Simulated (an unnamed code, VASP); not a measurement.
**Al4VN2 in VASP and in the unnamed code**

```
Al V N
1.0
     2.88894    0.00000    0.00000
    -1.44447    2.50190    0.00000
     0.00000    0.00000   11.57384
Al V N
4 1 2
Direct
  0.66667 0.33333 0.20877
  0.33333 0.66667 0.79123
  0.33333 0.66667 0.40285
  0.66667 0.33333 0.59715
  0.00000 0.00000 0.00000
  0.66667 0.33333 0.88406
  0.33333 0.66667 0.11594
```

Alike in both runs: functional PBE; k mesh 6 × 6 × 2; occupations gaussian, width 0.2 eV; collinear spin.

The unnamed code relaxed the structure, and its values are those at the end. VASP's run is a single point on that final structure, the one shown.

```csv
,VASP,unnamed code
version,VASP 6.6.1,unnamed code
potentials or method,"VASP PAW PBE potentials, release 64 (Al, V_sv, N)","scalar-relativistic, plane waves, PAW"
plane-wave cutoff (eV),520,420
valence electrons in the cell,35,35
```

The unnamed code gave:

```
gap on the k mesh at the Fermi level (eV) : none
pressure (GPa)                            : -0.2
rms of the force components (eV/Å)        : 0.010
net moment per atom (μB)                  : 0.00
```

Problem. Which values does VASP return?

Solution. gap on the k mesh at the Fermi level (eV): none; pressure (GPa): -0.2; rms of the force components (eV/Å): 0.007; net moment per atom (μB): 0.00.

A gap of «none» marks a metal or a gap that the smearing closes. The unnamed code's warnings: seeded moment not kept.

The k mesh is coarse, so the values compare programs but aren't converged.

Run times:

|  | VASP | unnamed code |
| --- | --- | --- |
| wall time | not given | 74 s |
| run on | 1 core | 1 thread |
| processor | Intel Xeon 8259CL | Intel Xeon Platinum 8259CL (Skylake/Cascade Lake) |
| launch command | `mpirun -np 1 vasp_std > vasp.out` | `dft run input.yaml --threads 1 --pin off --max-ram 2560MiB --backend cpu --events-out ev --progress --plain --runs-dir out` |

Each time is that of a single run on a shared host, so it is rough. The unnamed code's time covers its whole relaxation, of 8 steps. The unnamed code was a development build.
